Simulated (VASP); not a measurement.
# Ta (Fd-3m) in VASP: further runs, part 3 of 3

VASP 6.6.1. The steps go on from the part before.

## Step 4: Electric field gradients, PBE

This run uses another cell than the first one, of 28.46 Å³/atom, 1.053 times its volume.

File INCAR:

```
PREC = Accurate ; ENCUT = 520
EDIFF = 1E-8 ; ISMEAR = -1
SIGMA = 0.03 ; LREAL = F
LASPH = T ; NELM = 80
ALGO = Normal ; ISIF = 2
LWAVE = F ; LCHARG = F
GGA = PE ; LEFG = T
NBANDS = 18
```

File KPOINTS:

```
regular mesh
0
Gamma
  9 9 9
```

File POSCAR:

```
Ta
1.0
    0.0000000000      3.0532997162      3.0532997162
    3.0532997162      0.0000000000      3.0532997162
    3.0532997162      3.0532997162      0.0000000000
Ta
2
Direct
    0.0000000000      0.0000000000      0.0000000000
    0.2500000000      0.2500000000      0.2500000000
```

Potentials or basis: VASP PAW PBE potentials, release 64 (Ta_pv).

Command:

```bash
cat potpaw_PBE.64/Ta_pv/POTCAR > POTCAR
mpirun -np 1 vasp_std > vasp.out
```

OUTCAR:

```text
PREC = Accurate
   ENCUT = 520
   EDIFF = 1E-8
   ISMEAR = -1
   LREAL = F
   LASPH = T
   NELM = 80
   ISIF = 2
   GGA = PE

 ion  position               nearest neighbor table
   1  0.000  0.000  0.000-   2 2.64   2 2.64   2 2.64   2 2.64
   2  0.250  0.250  0.250-   1 2.64   1 2.64   1 2.64   1 2.64

  LATTYP: Found a face centered cubic cell.
 ALAT       =     6.1065994324

  Lattice vectors:

 A1 = (   0.0000000000,   3.0532997162,   3.0532997162)
 A2 = (   3.0532997162,   0.0000000000,   3.0532997162)
 A3 = (   3.0532997162,   3.0532997162,   0.0000000000)

Analysis of symmetry for initial positions (statically):
=====================================================================
 Subroutine PRICEL returns:
 Original cell was already a primitive cell.

 Routine SETGRP: Setting up the symmetry group for a
 face centered cubic supercell.

 Subroutine GETGRP returns: Found 48 space group operations
 (whereof 24 operations were pure point group operations)
 out of a pool of 48 trial point group operations.

The static configuration has the point symmetry T_d .
 The point group associated with its full space group is O_h .

Analysis of symmetry for dynamics (positions and initial velocities):
=====================================================================
 Subroutine PRICEL returns:
 Original cell was already a primitive cell.

 Routine SETGRP: Setting up the symmetry group for a
 face centered cubic supercell.

 Subroutine GETGRP returns: Found 48 space group operations
 (whereof 24 operations were pure point group operations)
 out of a pool of 48 trial point group operations.

The dynamic configuration has the point symmetry T_d .
 The point group associated with its full space group is O_h .

 Subroutine INISYM returns: Found 48 space group operations
 (whereof 24 operations are pure point group operations),
 and found     1 'primitive' translations

----------------------------------------------------------------------------------------

                                     Primitive cell

  volume of cell :      56.9296

  direct lattice vectors                    reciprocal lattice vectors
     0.000000000  3.053299716  3.053299716    -0.163757261  0.163757261  0.163757261
     3.053299716  0.000000000  3.053299716     0.163757261 -0.163757261  0.163757261
     3.053299716  3.053299716  0.000000000     0.163757261  0.163757261 -0.163757261

  length of vectors
     4.318017869  4.318017869  4.318017869     0.283635897  0.283635897  0.283635897

  position of ions in fractional coordinates (direct lattice)
     0.000000000  0.000000000  0.000000000
     0.250000000  0.250000000  0.250000000

  ion indices of the primitive-cell ions
   primitive index   ion index
                 1           1
                 2           2

----------------------------------------------------------------------------------------

 KPOINTS: regular mesh
[... 67 lines left out ...]
   NELM   =     80;   NELMIN=  2; NELMDL= -5     # of ELM steps
   EDIFF  = 0.1E-07   stopping-criterion for ELM
   LREAL  =      F    real-space projection
   EDIFFG = 0.1E-06   stopping-criterion for IOM
   NSW    =      0    number of steps for IOM
   IBRION =     -1    ionic relax: 0-MD 1-quasi-New 2-CG
   NFREE  =      0    steps in history (QN), initial steepest desc. (CG)
   ISIF   =      2    stress and relaxation
   ISYM   =      2    0-nonsym 1-usesym 2-fastsym
   POTIM  = 0.5000    time-step for ionic-motion
   TEBEG  =    0.0;   TEEND  =   0.0 temperature during run
   PSTRESS=    0.0 pullay stress
   NELECT =      22.0000    total number of electrons
   NUPDOWN=      -1.0000    fix difference up-down
   EMIN   =  10.00;   EMAX   =-10.00  energy-range for DOS
   EFERMI =   0.00;   METHOD = LEGACY
   ISMEAR =    -1;   SIGMA  =   0.03  broadening in eV -4-tet -1-fermi 0-gaus
   EFERMI_NEDOS =   21; number of points for ismear=-14 and -15
   IALGO  =     38    algorithm
   IMIX   =      4    mixing-type and parameters
     AMIX     =   0.40;   BMIX     =  1.00
     AMIX_MAG =   1.60;   BMIX_MAG =  1.00
  volume/ion in A,a.u.               =      28.46       192.09
  Fermi-wavevector in a.u.,A,eV,Ry     =   1.192439  2.253384 19.346281  1.421912
  Thomas-Fermi vector in A             =   2.328477
   LORBIT       =      0    0 simple, 1 ext, 2 COOP (PROOUT), +10 PAW based schemes
   GGA     = PE    functional components
   LHFCALC =     F    Hartree Fock is set to
   AEXX    =    0.0000 exact exchange contribution
   IVDW    =     0    specifies the selected vdW correction
   LEPSILON=     F    determine dielectric tensor
   LRPA    =     F    only Hartree local field effects (RPA)
 non-spin polarized calculation
  energy-cutoff  :      520.00
  volume of cell :       56.93
 maximum number of plane-waves:      1550
   NGX = 17   NGY = 17   NGZ = 17

 number of electron      22.0000002 magnetization

 Free energy of the ion-electron system (eV)
  ---------------------------------------------------
  ext. energy  EPLUGINS =         0.00000000
  ---------------------------------------------------
  free energy    TOTEN  =       -17.86489890 eV

  energy without entropy =      -17.85312076  energy(sigma->0) =      -17.85900983

 E-fermi :   1.9917     XC(G=0): -10.0040

 val. band max:        1.9872274710   @ k =  -0.4444   0.3333   0.1111
 cond. band min:       1.9962699877   @ k =   0.3333   0.0000   0.0000
 fundamental gap:      0.0090425167
 Fermi energy:         1.9916840008

 k-point     1 :       0.0000    0.0000    0.0000
  band No.  band energies     occupation
      1     -32.1429      2.00000
      2     -32.1429      2.00000
      3     -32.1429      2.00000
      4     -31.3513      2.00000
      5     -31.3513      2.00000
      6     -31.3513      2.00000
[... 481 lines left out ...]
      5     -31.1711      2.00000
      6     -31.1711      2.00000
[... 10 lines left out ...]
     17       7.5520      0.00000
     18       7.5522      0.00000

 [... further k-points ...]
[... 5 lines left out ...]
  --------------------------------------------------------------------------------------
  -------------------------------------------------------------------------------------
  Total        0.0109827      0.0109827      0.0109827      0.0000000      0.0000000     -0.0000000
  in kB        0.3090877      0.3090877      0.3090877      0.0000000      0.0000000     -0.0000000
  external PRESSURE =       0.3090877 kB  Pullay stress =       0.0000000 kB

 VOLUME and BASIS-vectors are now :
 -----------------------------------------------------------------------------
  energy-cutoff  :      520.00
  volume of cell :       56.93
      direct lattice vectors                 reciprocal lattice vectors
     0.000000000  3.053299716  3.053299716    -0.163757261  0.163757261  0.163757261
     3.053299716  0.000000000  3.053299716     0.163757261 -0.163757261  0.163757261
     3.053299716  3.053299716  0.000000000     0.163757261  0.163757261 -0.163757261

 POSITION                                       TOTAL-FORCE (eV/Angst)
 -----------------------------------------------------------------------------------
      0.00000      0.00000      0.00000         0.000000      0.000000      0.000000
      1.52665      1.52665      1.52665        -0.000000     -0.000000     -0.000000
 -----------------------------------------------------------------------------------
    total drift:                               -0.000000      0.000000      0.000000

  FREE ENERGIE OF THE ION-ELECTRON SYSTEM (eV)
  ---------------------------------------------------
  free  energy   TOTEN  =       -17.8648988986 eV

  energy  without entropy=      -17.8531207597  energy(sigma->0) =      -17.85900983

 Electric field gradients (V/A^2)
---------------------------------------------------------------------
 ion       V_xx      V_yy      V_zz      V_xy      V_xz      V_yz
---------------------------------------------------------------------
   1      -0.000    -0.000     0.000    -0.001    -0.001    -0.001
   2       0.000    -0.000     0.000    -0.001    -0.001    -0.001
---------------------------------------------------------------------

 Electric field gradients after diagonalization (V/A^2)
 (convention: |V_zz| > |V_xx| > |V_yy|)
----------------------------------------------------------------------
 ion       V_xx      V_yy      V_zz     asymmetry (V_yy - V_xx)/ V_zz
----------------------------------------------------------------------
   1       0.001     0.001    -0.001       0.000
   2       0.001     0.001    -0.001       0.000
----------------------------------------------------------------------

           NMR quadrupolar parameters

 Cq : quadrupolar parameter    Cq=e*Q*V_zz/h
 eta: asymmetry parameters     (V_yy - V_xx)/ V_zz
 Q  : nuclear electric quadrupole moment in mb (millibarn)
----------------------------------------------------------------------
 ion       Cq(MHz)       eta       Q (mb)
----------------------------------------------------------------------
   1      -0.000       0.000       1.000
   2      -0.000       0.000       1.000
----------------------------------------------------------------------
```

OSZICAR:

```text
N       E                     dE             d eps       ncg     rms          rms(c)
DAV:   1     0.169443166815E+03    0.16944E+03   -0.12267E+04  1260   0.115E+03
DAV:   2    -0.136550369160E+02   -0.18310E+03   -0.18025E+03  1552   0.325E+02
DAV:   3    -0.181334238042E+02   -0.44784E+01   -0.43650E+01  1624   0.480E+01
DAV:   4    -0.181827932506E+02   -0.49369E-01   -0.49248E-01  1530   0.530E+00
DAV:   5    -0.181833899639E+02   -0.59671E-03   -0.59648E-03  1540   0.535E-01    0.120E+01
DAV:   6    -0.179188646405E+02    0.26453E+00   -0.50938E-01  1598   0.486E+00    0.622E+00
DAV:   7    -0.178688813942E+02    0.49983E-01   -0.18297E-01  1642   0.332E+00    0.118E+00
DAV:   8    -0.178648101310E+02    0.40713E-02   -0.18372E-02  1422   0.779E-01    0.105E-01
DAV:   9    -0.178648859795E+02   -0.75848E-04   -0.47529E-04  1402   0.149E-01    0.592E-02
DAV:  10    -0.178648995540E+02   -0.13574E-04   -0.42074E-05  1528   0.488E-02    0.476E-03
DAV:  11    -0.178648991880E+02    0.36599E-06   -0.20470E-06  1570   0.772E-03    0.451E-03
DAV:  12    -0.178648987650E+02    0.42303E-06   -0.22148E-07  1358   0.326E-03    0.732E-04
DAV:  13    -0.178648988293E+02   -0.64374E-07   -0.53453E-09   842   0.634E-04    0.250E-04
DAV:  14    -0.178648989005E+02   -0.71148E-07   -0.13169E-09   724   0.228E-04    0.351E-05
DAV:  15    -0.178648988986E+02    0.18558E-08   -0.20607E-10   722   0.846E-05
   1 F= -.17864899E+02 E0= -.17859010E+02  d E =-.117781E-01
```

Run time: 42 s. Hardware: 1 thread of Intel Xeon 8259CL, shared host; peak memory 0.18 GiB.

Results:

```yaml
Free_energy: -17.8649 eV
Pressure: 0.0 GPa
Band_gap_on_the_k_mesh: zero (band 11 reaches 2.36 eV, above the bottom of band 12 at 1.70 eV)
```

Caveat: without QUAD_EFG the Cq values of the log hold for a quadrupole moment of 1 mb, not for the nuclei; spin-orbit coupling is left out, which moves the levels of the heavy elements.

## Step 5: Summary

```tsv
cell	gap on the mesh (eV)	pressure (GPa)
a = 4.245 Å, angles 60.0°, 2 atoms	none	4.0
a = 4.282 Å, angles 60.0°, 2 atoms	none	1.9
a = 4.318 Å, angles 60.0°, 2 atoms	none	0.0
```

Alike in all rows: task electric field gradients; level PBE; potentials or basis VASP PAW PBE potentials, release 64 (Ta_pv); no spin polarisation; k mesh 9 × 9 × 9; cutoff (eV) 520; smearing fermi-dirac 0.03 eV.

Caveats: spin-orbit coupling is left out, which moves the levels of the heavy elements.

Total energies depend on the potentials used, so only differences within one code and one set of settings carry meaning.
